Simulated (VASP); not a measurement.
NiSeO: single point with r2SCAN

System: NiSeO, a slab with vacuum.

```
CELL_PARAMETERS angstrom
3.14206 0.00000 0.00000
-1.57103 2.72111 0.00000
0.00000 0.00000 28.91779
ATOMIC_POSITIONS crystal
Ni 0.00000 0.00000 0.31737
O 0.33333 0.66667 0.34655
Se 0.66667 0.33333 0.26976
```

- Program: VASP 6.6.1
- Task: single point
- Functional: r2SCAN
- Potentials or basis: VASP PAW PBE potentials, release 64 (Ni, O, Se)
- Cutoff: 520 eV
- k mesh: 12 × 12 × 1
- Occupations: fermi-dirac, width 0.02 eV
- Spin: no spin polarisation

```yaml
Largest_force: 0.070 eV/Å
Band_gap_on_the_k_mesh: 0.04 eV (least direct gap 0.83 eV)
```

Forces on the atoms (eV/Å):
```
Ni   0.000  0.000  0.070
O    0.000  0.000 -0.005
Se   0.000  0.000 -0.065
```

Levels at points of the mesh, in eV from the valence-band top:
```csv
k point,band 7,band 8,band 9,band 10,band 11,band 12,band 13,band 14,band 15,band 16
"(0.00, 0.00, 0.00)",-2.43,-2.34,-0.36,0.00,0.00,2.69,2.69,4.73,5.37,6.18
"(0.50, 0.00, 0.00)",-2.81,-2.56,-1.87,-1.76,-0.95,1.32,1.95,6.16,7.67,9.59
```

Run time: 10 min on 1 thread of Oxide Virtual Turin-like Processor, with other jobs on the host, peak memory 0.4 GiB.

Caveat: the PAW data sets were made with another functional, which shifts forces and pressure a little; the run has no spin polarisation. Spin polarisation is off, so any magnetic state and its effect on volume and gap are missing.
